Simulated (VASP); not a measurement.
# Fe (P4/nmm) in VASP: a series of runs

The runs below take Fe through single point, with PBE.

All numbers are computed with VASP 6.6.1; they aren't measurements. Logs are shortened: lines on timing, memory, paths and dates and some standing lists are left out, and cuts for length are marked.

## (1) The cell of the first run

The structure is tetragonal, space group P4/nmm (No. 129). The conventional cell has a = 2.866 Å, b = 2.866 Å, c = 2.866 Å, α = 90.00°, β = 90.00°, γ = 90.00°. Within 3.2 Å of Fe (site symmetry 4mm) lie 14 Fe at 2.44 to 2.87 Å.

## (2) Single point, PBE, non-collinear spin, typed start

INCAR reads:

```
PREC     = Accurate       # precision mode
ENCUT    = 600            # plane-wave cutoff, eV
EDIFF    = 1E-6           # SCF threshold, eV
ISMEAR   = -1             # smearing method
SIGMA    = 0.27211386245988 # smearing width, eV
LREAL    = F              # projectors in reciprocal space
LASPH    = T              # aspherical terms in the spheres
NELM     = 200            # most SCF steps
ALGO     = Normal         # electronic algorithm
ISIF     = 2              # what is computed and relaxed
LWAVE    = F              # write WAVECAR
LCHARG   = T              # write CHGCAR
LNONCOLLINEAR= T              # non-collinear magnetism
MAGMOM   = 0 0 2 1.147 0 1.638 # initial moments
LORBIT   = 11             # projections on sites
LMAXMIX  = 4              # l up to which the mixer works
GGA      = PE             # functional
LVHAR    = T            
NBANDS   = 28             # bands
GGA_COMPAT= F
```

KPOINTS reads:

```
regular mesh
0
Gamma
  2 2 2
```

POSCAR reads:

```
Fe
1.0
    2.8660000000      0.0000000000      0.0000000000
    0.0000000000      2.8660000000      0.0000000000
    0.0000000000      0.0000000000      2.8660000000
Fe
2
Direct
   -0.0034891835      0.0000000000      0.0000000000
    0.5200000000      0.5000000000      0.5000000000
```

Potentials or basis: VASP PAW PBE potentials, release 64 (Fe).

Command:

```sh
$ cat potpaw_PBE.64/Fe/POTCAR > POTCAR
$ mpirun -np 1 vasp_ncl > vasp.out
```

OUTCAR:

```text
PREC = Accurate
   ENCUT = 600
   EDIFF = 1E-6
   ISMEAR = -1
   LREAL = F
   LASPH = T
   NELM = 200
   ISIF = 2
   LNONCOLLINEAR = T
   LORBIT = 11
   GGA = PE

 ion  position               nearest neighbor table
   1  0.997  0.000  0.000-   2 2.44   2 2.44   2 2.44   2 2.44   2 2.52   2 2.52   2 2.52   2 2.52

   2  0.520  0.500  0.500-   1 2.44   1 2.44   1 2.44   1 2.44   1 2.52   1 2.52   1 2.52   1 2.52

  LATTYP: Found a simple cubic cell.
 ALAT       =     2.8660000000

  Lattice vectors:

 A1 = (   2.8660000000,   0.0000000000,   0.0000000000)
 A2 = (   0.0000000000,   2.8660000000,   0.0000000000)
 A3 = (   0.0000000000,   0.0000000000,   2.8660000000)

Analysis of symmetry for initial positions (statically):
=====================================================================
 Subroutine PRICEL returns:
 Original cell was already a primitive cell.

 Routine SETGRP: Setting up the symmetry group for a
 simple cubic supercell.

 Subroutine GETGRP returns: Found 16 space group operations
 (whereof  8 operations were pure point group operations)
 out of a pool of 48 trial point group operations.

The static configuration has the point symmetry C_4v.
 The point group associated with its full space group is D_4h.

Analysis of symmetry for dynamics (positions and initial velocities):
=====================================================================
 Subroutine PRICEL returns:
 Original cell was already a primitive cell.

 Routine SETGRP: Setting up the symmetry group for a
 simple cubic supercell.

 Subroutine GETGRP returns: Found 16 space group operations
 (whereof  8 operations were pure point group operations)
 out of a pool of 48 trial point group operations.

The dynamic configuration has the point symmetry C_4v.
 The point group associated with its full space group is D_4h.

Analysis of structural, dynamic, and magnetic symmetry:
=====================================================================
 Subroutine PRICEL returns:
 Original cell was already a primitive cell.

 Routine SETGRP: Setting up the symmetry group for a
 simple cubic supercell.

 Subroutine GETGRP returns: Found  1 space group operations
 (whereof  1 operations were pure point group operations)
 out of a pool of 48 trial point group operations.

The overall configuration has the point symmetry C_1 .

 Subroutine INISYM returns: Found  1 space group operations
[... 105 lines left out ...]
   GGA     = PE    functional components
   LHFCALC =     F    Hartree Fock is set to
   AEXX    =    0.0000 exact exchange contribution
   IVDW    =     0    specifies the selected vdW correction
   LEPSILON=     F    determine dielectric tensor
   LRPA    =     F    only Hartree local field effects (RPA)
  energy-cutoff  :      600.00
  volume of cell :       23.54
 maximum number of plane-waves:      1680
 NGX is ok and might be reduce to    24

 number of electron      15.9999993 magnetization       1.3534056      0.0000071      4.2955211

 number of electron      15.9999993 magnetization       1.2791489     -0.0000736      4.0575732

 Free energy of the ion-electron system (eV)
  ---------------------------------------------------
  ext. energy  EPLUGINS =         0.00000000
  ---------------------------------------------------
  free energy    TOTEN  =       -14.97179767 eV

  energy without entropy =      -13.99281628  energy(sigma->0) =      -14.48230697

 E-fermi :   5.9034     XC(G=0): -12.9032

 val. band max:        5.8847038373   @ k =   0.5000   0.0000   0.0000
 cond. band min:       6.0498287575   @ k =   0.0000   0.0000   0.0000
 fundamental gap:      0.1651249202
 Fermi energy:         5.9033516396

 k-point     1 :       0.0000    0.0000    0.0000
  band No.  band energies     occupation
      1      -2.9437      1.00000
      2      -2.3901      1.00000
      3       0.9139      1.00000
      4       0.9319      1.00000
      5       2.6312      0.99999
      6       2.6452      0.99999
[... 237 lines left out ...]
     27      14.6241      0.00000
     28      14.6241      0.00000

------------------------ aborting loop because EDIFF is reached ----------------------------------------

  FORCE on cell =-STRESS in cart. coord.  units (eV):
  Direction    XX          YY          ZZ          XY          YZ          ZX
  --------------------------------------------------------------------------------------
  -------------------------------------------------------------------------------------
  Total        1.2741522      1.4135251      1.4132312      0.0000021      0.0000027      0.0000016
  in kB       86.7168205     96.2023229     96.1823182      0.0001441      0.0001841      0.0001076
  external PRESSURE =      93.0338206 kB  Pullay stress =       0.0000000 kB

 VOLUME and BASIS-vectors are now :
 -----------------------------------------------------------------------------
  energy-cutoff  :      600.00
  volume of cell :       23.54
      direct lattice vectors                 reciprocal lattice vectors
     2.866000000  0.000000000  0.000000000     0.348918353  0.000000000  0.000000000
     0.000000000  2.866000000  0.000000000     0.000000000  0.348918353  0.000000000
     0.000000000  0.000000000  2.866000000     0.000000000  0.000000000  0.348918353

 POSITION                                       TOTAL-FORCE (eV/Angst)
 -----------------------------------------------------------------------------------
      2.85600      0.00000      0.00000         0.216933      0.000001      0.000000
      1.49032      1.43300      1.43300        -0.216933     -0.000001     -0.000000
 -----------------------------------------------------------------------------------
    total drift:                               -0.000237     -0.000001     -0.000000

  FREE ENERGIE OF THE ION-ELECTRON SYSTEM (eV)
  ---------------------------------------------------
  free  energy   TOTEN  =       -14.9717976669 eV

  energy  without entropy=      -13.9928162825  energy(sigma->0) =      -14.48230697

 total charge

# of ion       s       p       d       tot
------------------------------------------
    1        0.471   0.510   6.236   7.217
    2        0.471   0.510   6.236   7.217
--------------------------------------------------
tot          0.943   1.021  12.471  14.435

 magnetization (x)

# of ion       s       p       d       tot
------------------------------------------
    1       -0.011   0.020  -0.317  -0.309
    2        0.016   0.041   1.485   1.543
--------------------------------------------------
tot          0.005   0.062   1.167   1.234

 magnetization (y)

# of ion       s       p       d       tot
------------------------------------------
    1       -0.000  -0.000  -0.000  -0.000
    2        0.000   0.000   0.000   0.000
--------------------------------------------------
tot         -0.000  -0.000  -0.000  -0.000

 magnetization (z)

# of ion       s       p       d       tot
------------------------------------------
    1        0.013   0.101   2.135   2.249
    2        0.004   0.094   1.567   1.665
--------------------------------------------------
tot          0.017   0.195   3.702   3.914
```

OSZICAR:

```text
N       E                     dE             d eps       ncg     rms          rms(c)
DAV:   1     0.116804927454E+03    0.11680E+03   -0.73080E+03   464   0.163E+03
DAV:   2    -0.116375883730E+02   -0.12844E+03   -0.12001E+03   448   0.315E+02
[... 26 lines left out ...]
DAV:  29    -0.149716334706E+02   -0.51536E-04   -0.33697E-05   632   0.123E-01    0.655E-03
DAV:  30    -0.149717045147E+02   -0.71044E-04   -0.21744E-05   608   0.119E-01    0.317E-03
DAV:  31    -0.149717510701E+02   -0.46555E-04   -0.12857E-05   668   0.879E-02    0.176E-03
DAV:  32    -0.149717904822E+02   -0.39412E-04   -0.69412E-06   480   0.677E-02    0.620E-04
DAV:  33    -0.149717973595E+02   -0.68773E-05   -0.16066E-06   340   0.160E-02    0.133E-03
DAV:  34    -0.149717976669E+02   -0.30744E-06   -0.11997E-07   236   0.457E-03
   1 F= -.14971798E+02 E0= -.14482307E+02  d E =-.978981E+00  mag=     1.2791    -0.0001     4.0575
```

stdout:

```text
POSCAR found type information on POSCAR Fe
 POSCAR found :  1 types and       2 ions
 scaLAPACK will be used
 LDA part: xc-table for (Slater+PW92), standard interpolation
 POSCAR, INCAR and KPOINTS ok, starting setup
 FFT: planning ... GRIDC
 FFT: planning ... GRID_SOFT
 FFT: planning ... GRID
 WAVECAR not read
 entering main loop
```

Wall time 45 s (1 thread of Intel Xeon 8481C, shared host); peak memory 0.2 GiB.

Results:

```
Free energy                                           : -14.9718 eV
Pressure                                              : 9.3 GPa
Largest force                                         : 0.217 eV/Å
Band gap on the k mesh                                : zero (bands 16 and 17 overlap by 0.58 eV)
Net moment                                            : 4.25 μB per cell
Valence electrons inside the program's atomic spheres : Fe 7.22
```

Forces on the atoms (eV/Å):
```
Fe   0.217  0.000  0.000
Fe  -0.217  0.000  0.000
```

Levels at points of the mesh, in eV from the Fermi level:
```tsv
k point	band 13	band 14	band 15	band 16	band 17	band 18
(0.00, 0.00, 0.00)	-0.93	-0.93	0.15	0.15	0.17	1.23
(0.50, 0.00, 0.00)	-1.15	-0.70	-0.34	-0.29	-0.29	-0.27
(0.00, 0.50, 0.00)	-0.99	-0.99	-0.32	-0.32	-0.21	-0.21
(0.00, 0.00, 0.50)	-0.99	-0.99	-0.32	-0.32	-0.21	-0.21
(0.50, 0.50, 0.00)	-0.08	-0.08	0.30	0.30	0.39	0.39
(0.00, 0.50, 0.50)	-0.11	-0.11	0.27	0.27	0.42	0.42
(0.50, 0.00, 0.50)	-0.08	-0.08	0.30	0.30	0.39	0.39
(0.50, 0.50, 0.50)	-1.13	-1.13	-1.13	-1.13	1.63	1.63
```

Moments on the atoms (μB; x, y, z):
```
Fe  -0.31  0.00  2.25
Fe   1.54  0.00  1.67
```

Caveat: the k points lie up to 1.10 Å⁻¹ apart, too coarse for converged energies and pressures of a metal; so wide a smearing shifts energies and pressures.

[end of part 1 of 2]

The gap in the log of VASP goes by the Fermi energy; the results here count the filled bands.